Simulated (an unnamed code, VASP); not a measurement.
**One calculation of Nb2SnSe, two programs**

```
CELL_PARAMETERS angstrom
3.23251 0.00000 0.00000
0.00000 3.23251 0.00000
0.00000 0.00000 7.08388
ATOMIC_POSITIONS crystal
Nb 0.00000 0.00000 0.72262
Nb 0.00000 0.00000 0.27738
Sn 0.50000 0.50000 0.00000
Se 0.50000 0.50000 0.50000
```

Change from the starting cell: species swapped into the FeCuPt2 type (P4/mmm, No. 123).

Alike in both runs: functional PBE; k mesh 4 × 4 × 2; occupations gaussian, width 0.15 eV; no spin polarisation.

The unnamed code relaxed the structure, and its values are those at the end. VASP's run is a single point on that final structure, the one shown.

|  | VASP | unnamed code |
| --- | --- | --- |
| version | VASP 6.6.1 | unnamed code |
| potentials or method | VASP PAW PBE potentials, release 64 (Nb_sv, Sn_d, Se) | scalar-relativistic, plane waves, PAW |
| plane-wave cutoff (eV) | 500 | 420 |
| valence electrons in the cell | 46 | 56 |

The unnamed code gave:

```
gap on the k mesh at the Fermi level (eV) : none
pressure (GPa)                            : -0.1
rms of the force components (eV/Å)        : 0.006
```

Problem. What did VASP give for the same quantities?

Solution. gap on the k mesh at the Fermi level (eV): none; pressure (GPa): -0.3; rms of the force components (eV/Å): 0.007.

A gap of «none» marks a metal or a gap that the smearing closes. VASP's potentials hold 46 valence electrons a cell and the unnamed code's 56, so a difference there can come from the potentials and not from the codes.

The k mesh is coarse, so the values compare programs but aren't converged.

Time and hardware:

|  | unnamed code | VASP |
| --- | --- | --- |
| wall time | 35 s | not given |
| run on | 1 thread | 1 core |
| processor | Intel Xeon at 2.5 GHz (Skylake/Cascade Lake) | Intel Xeon 8259CL |
| launch command | `dft run input.yaml --threads 1 --pin off --max-ram 2560MiB --backend cpu --events-out ev --progress --plain --runs-dir out` | `mpirun -np 1 vasp_std > vasp.out` |

Each time is that of a single run on a shared host, so it is rough. The unnamed code's time covers its whole relaxation, of 7 steps. The unnamed code was a development build. These times show the scale of the cost.
